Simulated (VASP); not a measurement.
Runs of VASP 6.6.1 on TaN. Symmetry: P-62m, No. 189, hexagonal system. The conventional cell has a = 5.196 Å, b = 5.196 Å, c = 2.911 Å, α = 90.00°, β = 90.00°, γ = 120.00°. Ta (site symmetry -6) has 6 N at 2.16 Å and 5 Ta at 2.91 to 3.00 Å within 3.0 Å. Within 2.7 Å of Ta (site symmetry -62m) lie 3 N at 2.04 Å. Within 3.0 Å of N (site symmetry m2m) lie 5 Ta at 2.04 to 2.16 Å and 6 N at 2.77 to 2.91 Å. 

```csv
k mesh,gap on the mesh (eV),pressure (GPa),largest force (eV/Å)
6 × 6 × 9,none,(a),0.04
2 × 2 × 3,none,-7.5,0.30
3 × 3 × 5,none,-8.2,-
4 × 4 × 6,none,-8.2,0.01
```

Alike in all rows: task single point; level LDA; potentials or basis VASP PAW LDA potentials, release 64 (Ta_pv, N); no spin polarisation; cell as given; cutoff (eV) 600; smearing fermi-dirac 0.1 eV.

Question: Estimate the missing entries.

Answer: (a) -8.3.

Caveats: some runs use coarse meshes; spin-orbit coupling is left out, which moves the levels of the heavy elements; the cell stands under tension (at least some runs).

A k mesh can miss the band edges, and the runs leave out spin-orbit coupling on Ta.

A gap of «none» marks levels without a gap at the run's occupations.

Time and hardware: 4 timed runs behind this (LDA single point; inputs of 6 atoms) needed 13 s to 1.8 min of wall time each, on one MPI rank of various AMD EPYC and Intel Xeon processors. Launch command: `mpirun -np 1 vasp_std > vasp.out`. The hosts were shared, so the times are rough.
